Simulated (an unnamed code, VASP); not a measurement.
## Mn2Al2Cu in VASP and in the unnamed code

```xyz
5
Lattice="4.1428 0.0000 0.0000 -2.0714 3.5878 0.0000 0.0000 0.0000 5.2245" Properties=species:S:1:pos:R:3 pbc="T T T"
Mn    0.0000    0.0000    0.0000
Mn    0.0000    2.3918    2.6123
Al    2.0714    1.1959    3.9037
Al    2.0714    1.1959    1.3208
Cu    0.0000    2.3918    0.0000
```

Alike in both runs: functional PBE; k mesh 6 × 6 × 4; occupations gaussian, width 0.1 eV; collinear spin.

The unnamed code relaxed the structure, and its values are those at the end. VASP's run is a single point on that final structure, the one shown.

|  | VASP | unnamed code |
| --- | --- | --- |
| version | VASP 6.6.1 | unnamed code |
| potentials or method | VASP PAW PBE potentials, release 64 (Mn_pv, Al, Cu) | scalar-relativistic, plane waves, PAW |
| plane-wave cutoff (eV) | 520 | 420 |
| valence electrons in the cell | 43 | 55 |

```tsv
	VASP	unnamed code	unnamed code less VASP
gap on the k mesh at the Fermi level (eV)	none	none	-
pressure (GPa)	0.1	0.0	-0.13
rms of the force components (eV/Å)	0.005	0.005	-0.0002
net moment per atom (μB)	1.37	1.37	0.000
size of the moment on the site where the two differ most (μB)	3.39	3.24	-0.147
```

Site moments also hang on the region over which each program counts them. A gap of «none» marks a metal or a gap that the smearing closes. VASP's potentials hold 43 valence electrons a cell and the unnamed code's 55, so a difference there can come from the potentials and not from the codes.

How long it took:

|  | VASP | unnamed code |
| --- | --- | --- |
| wall time | not given | 153 s |
| run on | 1 core | 1 thread |
| processor | Intel Xeon 8259CL | Arm Neoverse V2 |
| launch command | `mpirun -np 1 vasp_std > vasp.out` | `dft run input.yaml --threads 1 --pin off --max-ram 2560MiB --backend cpu --events-out ev --progress --plain --runs-dir out` |

Each time is that of a single run on a host shared with other jobs, which can slow it. The unnamed code's time covers its whole relaxation, of 10 steps. The unnamed code was a development build. These times show the scale of the cost.
